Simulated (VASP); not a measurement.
Here is a VASP 6.6.1 calculation.

The input INCAR:

```
SYSTEM = LiNbO3
PREC     = Accurate       ! precision mode
ENCUT    = 520            ! plane-wave cutoff, eV
EDIFF    = 1E-6           ! SCF threshold, eV
ISMEAR   = 0              ! smearing method
SIGMA    = 0.05           ! smearing width, eV
LREAL    = .FALSE.        ! projectors in reciprocal space
LASPH    = .TRUE.         ! aspherical terms in the spheres
NELM     = 80             ! most SCF steps
ALGO     = Normal         ! electronic algorithm
ISIF     = 2              ! what is computed and relaxed
LWAVE    = .FALSE.        ! write WAVECAR
LCHARG   = .FALSE.        ! write CHGCAR
GGA      = CA             ! functional
NBANDS   = 45             ! bands
```

KPOINTS

```
regular mesh
0
G
  6 6 6
  0 0 0
```

POSCAR

```
LiNbO3
1.0
    2.5728411514      1.4854305313      4.6197926500
   -2.5728411514      1.4854305313      4.6197926500
    0.0000000000     -2.9708610626      4.6197926500
Li Nb O
2 2 6
Direct
    0.3567148649      0.3567148649      0.3567148649
    0.6432851351      0.6432851351      0.6432851351
    0.1887370262      0.1239871813      0.1522554698
    0.9005038446      0.8357539997      0.8640222882
    0.5602157378      0.9564037177      0.2200141155
    0.2200141155      0.5602157378      0.9564037177
    0.9564037177      0.2200141155      0.5602157378
    0.4397842622      0.0435962823      0.7799858845
    0.7799858845      0.4397842622      0.0435962823
    0.0435962823      0.7799858845      0.4397842622
```

Potentials or basis: VASP PAW LDA potentials, release 64 (Li_sv, Nb_sv, O).

Launch:

```bash
$ cat potpaw_LDA.64/Li_sv/POTCAR potpaw_LDA.64/Nb_sv/POTCAR potpaw_LDA.64/O/POTCAR > POTCAR
$ mpirun -np 1 vasp_std > vasp.out
```

**Question.** Predict the largest force.

**Answer.** 9.352 eV/Å.

**Question.** What does it give for the band gap on the k mesh?

**Answer.** 3.02 eV (least direct gap 3.07 eV).

Forces on the atoms (eV/Å):
```
Li   0.176 -0.066  0.700
Li   0.305  0.036  0.680
Nb  -2.404 -0.697 -4.861
Nb  -7.092  0.380 -6.084
O    1.465 -0.194  1.970
O    6.361 -0.097  3.772
O    0.096  0.044  0.753
O   -0.116 -0.108  0.337
O    0.949  0.590  1.851
O    0.260  0.112  0.882
```

Caveat: the cell differs from its parent crystal (all Nb atoms moved +0.225 Å, as atom 3 towards its neighbour atom 5 (O) at 2.098 Å); forces of over 1 eV/Å act on the atoms, so gaps and moduli don't describe the material at rest. A k mesh can miss the band edges.

Cost: the LDA single point behind this (10 atoms in its input) took 23 min of wall time on one MPI rank of Intel Xeon 8259CL. The host was shared with other jobs, which can slow a run.
